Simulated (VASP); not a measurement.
The system is Re2GeSe3.

```
Re Ge Se
1.0
     3.05760    0.00000    0.00000
     0.00000    3.05760    0.00000
     0.00000    0.00000   12.50323
Re Ge Se
2 1 3
Cartesian
  0.0000 0.0000 0.0877
  1.5288 1.5288 6.1110
  1.5288 1.5288 1.7543
  0.0000 0.0000 7.6229
  0.0000 0.0000 4.5450
  1.5288 1.5288 11.1372
```

The cell was generated, and may not be a known phase.

- Program: VASP 6.6.1
- Task: relaxation of cell and atoms
- Functional: PBE
- Potentials or basis: VASP PAW PBE potentials, release 64 (Re, Ge_d, Se)
- Cutoff: 600 eV
- k mesh: 6 × 6 × 2
- Occupations: gaussian, width 0.1 eV
- Spin: collinear spin
- Starting moments: [0.0, 0.48, 0.0, 0.0, 0.0, 0.0] μB

At the start: pressure -0.2 GPa; volume 19.48 Å³/atom.

Task: Where does the relaxation end?

Result: Over 14 steps the energy falls by 4.6 meV/atom and the volume is 19.74 Å³/atom (+1.3 %); space group P4mm (No. 99, to 0.1 Å) before and after; moment 0.00 μB per cell.

Step by step:
| step | energy change (eV) | largest force (eV/Å) | pressure (GPa) | volume (Å³) |
| --- | --- | --- | --- | --- |
| 1 | 0.0000 | 0.4696 | -0.20 | 116.89 |
| 2 | -0.0235 | 0.0982 | 0.44 | 116.48 |
| 3 | -0.0240 | 0.0874 | 0.35 | 116.53 |
| 4 | -0.0248 | 0.1171 | -0.28 | 117.21 |
| 5 | -0.0248 | 0.1059 | -0.16 | 117.06 |
| 6 | -0.0257 | 0.0560 | 0.02 | 117.18 |
| 7 | -0.0258 | 0.0801 | 0.06 | 117.22 |
| 8 | -0.0267 | 0.0525 | 0.10 | 117.43 |
| 9 | -0.0271 | 0.0507 | 0.11 | 117.62 |
| 10 | -0.0268 | 0.1249 | 0.13 | 118.02 |
| 11 | -0.0272 | 0.0638 | 0.11 | 117.75 |
| 12 | -0.0275 | 0.0620 | -0.12 | 118.20 |
| 13 | -0.0275 | 0.0618 | -0.22 | 118.39 |
| 14 | -0.0277 | 0.0224 | -0.14 | 118.46 |

Final structure:
```
CELL_PARAMETERS angstrom
3.04272 0.00000 0.00000
0.00000 3.04272 0.00000
0.00000 0.00000 12.79531
ATOMIC_POSITIONS crystal
Re 0.00000 0.00000 0.00460
Re 0.50000 0.50000 0.48854
Ge 0.50000 0.50000 0.13883
Se 0.00000 0.00000 0.60984
Se 0.00000 0.00000 0.36536
Se 0.50000 0.50000 0.89283
```

Caveat: this functional lacks dispersion, which binds layers or chains, so the pressure and a relaxed spacing across them are unreliable.

Cost: the PBE cell relaxation behind this (6 atoms in its input) needed 52 min on one MPI rank of Intel Xeon 8259CL. Command: `mpirun -np 1 vasp_std > vasp.out`. The host was shared with other jobs.
